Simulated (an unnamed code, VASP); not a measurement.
# Two plane-wave programs on Na4H

```xyz
10
Lattice="7.2665 0.0000 0.0000 -2.4222 6.8509 0.0000 0.0000 0.0000 20.9665" Properties=species:S:1:pos:R:3 pbc="T T T"
Na    1.2111    1.7127    4.0000
Na    0.0000    5.1382    4.0000
Na    4.8443    1.7127    4.0000
Na    3.6333    5.1382    4.0000
Na    0.0000    0.0000    6.9665
Na   -1.2111    3.4255    6.9665
Na    3.6333    0.0000    6.9665
Na    2.4222    3.4255    6.9665
H    -2.1416    5.1382    8.3765
H    -1.4916    5.1382    8.3765
```

Alike in both runs: task single point; functional PBE; k mesh 4 × 4 × 1; occupations gaussian, width 0.1 eV; no spin polarisation.

|  | VASP | unnamed code |
| --- | --- | --- |
| version | VASP 6.6.1 | unnamed code |
| potentials or method | VASP PAW PBE potentials, release 64 (Na_pv, H) | scalar-relativistic, plane waves, PAW |
| plane-wave cutoff (eV) | 520 | 420 |
| valence electrons in the cell | 58 | 74 |

```tsv
	VASP	unnamed code	unnamed code less VASP
gap on the k mesh at the Fermi level (eV)	none	none	-
rms of the force components (eV/Å)	1.346	1.336	-0.0092
```

Atom by atom the forces differ by 0.009 eV/Å (rms over components). A gap of «none» marks a metal or a gap that the smearing closes. VASP's potentials hold 58 valence electrons a cell and the unnamed code's 74, so a difference there can come from the potentials and not from the codes.

Time and hardware:

- unnamed code: 6.7 s of wall time on 4 threads of an Arm Neoverse V2, started by `dft run input.yaml --threads 4 --pin off --max-ram 12288MiB --backend cpu --events-out ev --progress --plain --runs-dir out`.

Each run was timed once on a shared host, so it is rough. A time includes anything else that the run computed. The unnamed code was a development build.
